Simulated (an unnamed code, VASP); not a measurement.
# One calculation of K2Be3Pd, two programs

```xyz
6
Lattice="4.4330 0.0000 0.0000 -2.2165 3.8391 0.0000 0.0000 0.0000 7.1437" Properties=species:S:1:pos:R:3 pbc="T T T"
K     0.0000    2.5594    1.8476
K     2.2165    1.2797    5.2960
Be    0.0000    0.0000    3.5718
Be    2.2165    1.2797    2.5507
Be    0.0000    2.5594    4.5930
Pd    0.0000    0.0000    0.0000
```

Change from the starting cell: species swapped into the Li3LaSb2 type (P-3m1, No. 164).

Alike in both runs: task relaxation of cell and atoms; functional PBE; k mesh 6 × 6 × 4; occupations gaussian, width 0.1 eV; no spin polarisation.

|  | VASP | unnamed code |
| --- | --- | --- |
| version | VASP 6.6.1 | unnamed code |
| potentials or method | VASP PAW PBE potentials, release 64 (K_sv, Be, Pd) | scalar-relativistic, plane waves, PAW |
| plane-wave cutoff (eV) | 600 | 420 |
| valence electrons in the cell | 34 | 42 |

|  | VASP | unnamed code | unnamed code less VASP |
| --- | --- | --- | --- |
| gap on the k mesh at the Fermi level, each at its own relaxed structure (eV) | none | none | - |
| relaxed volume (Å³/atom) | 21.71 | 21.56 | -0.152 |
| relaxed length of the cell vector where the two differ most in proportion (Å) | 3.725 | 3.714 | -0.0108 |

A gap of «none» marks a metal or a gap that the smearing closes. VASP's potentials hold 34 valence electrons a cell and the unnamed code's 42, so a difference there can come from the potentials and not from the codes.

How long it took:

|  | VASP | unnamed code |
| --- | --- | --- |
| wall time | not given | 278 s |
| run on | 1 core | 1 thread |
| processor | Intel Xeon 8259CL | Intel Xeon at 2.5 GHz (Skylake/Cascade Lake) |
| launch command | `mpirun -np 1 vasp_std > vasp.out` | `dft run input.yaml --threads 1 --pin off --max-ram 2560MiB --backend cpu --events-out ev --progress --plain --runs-dir out` |

Each time is that of a single run on a shared host, so it is rough. The unnamed code's time covers its whole relaxation, of 21 steps. The unnamed code was a development build.
